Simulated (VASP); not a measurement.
Write the native input for VASP 6.6.1 that does the following.

```
Task                   : single point
Functional             : LDA
Potentials or basis    : VASP PAW LDA potentials, release 64 (Ga_d, N)
Cutoff                 : 600 eV
k mesh                 : 12 × 12 × 6
Occupations            : gaussian, width 0.02 eV
Spin                   : no spin polarisation
Dipole correction      : no
Further INCAR settings : ALGO = Normal; EDIFF = 1e-06; NBANDS = 26
```

The structure of GaN lies in POSCAR:

```
GaN
1.0
    3.1516476681      0.0000000000      0.0000000000
   -1.5758238340      2.7294069443      0.0000000000
    0.0000000000      0.0000000000      5.1383218565
Ga N
2 2
Direct
    0.3333333333      0.6666666667      0.0003010955
    0.6666666667      0.3333333333      0.5003010955
    0.3333333333      0.6666666667      0.3766989045
    0.6666666667      0.3333333333      0.8766989045
```

The input as run:

INCAR

```
  PREC = Accurate
  ENCUT = 600
  EDIFF = 1E-6
  ISMEAR = 0
  SIGMA = 0.02
  LREAL = False
  LASPH = True
  NELM = 120
  ALGO = Normal
  ISIF = 2
  LWAVE = False
  LCHARG = True
  LELF = True
  LVHAR = True
  NBANDS = 26
  GGA_COMPAT = False
```

KPOINTS

```
regular mesh
0
Gamma
  12 12 6
```

Potentials or basis: VASP PAW LDA potentials, release 64 (Ga_d, N).

Command:

```bash
$ cat potpaw_LDA.64/Ga_d/POTCAR potpaw_LDA.64/N/POTCAR > POTCAR
$ mpirun -np 1 vasp_std > vasp.out
```

It gave:

```yaml
Pressure: 1.0 GPa
Band_gap_on_the_k_mesh: 2.15 eV
```

Wall time 110 s on 1 thread of Intel Xeon 8481C, on a shared host, peak memory 0.21 GiB.
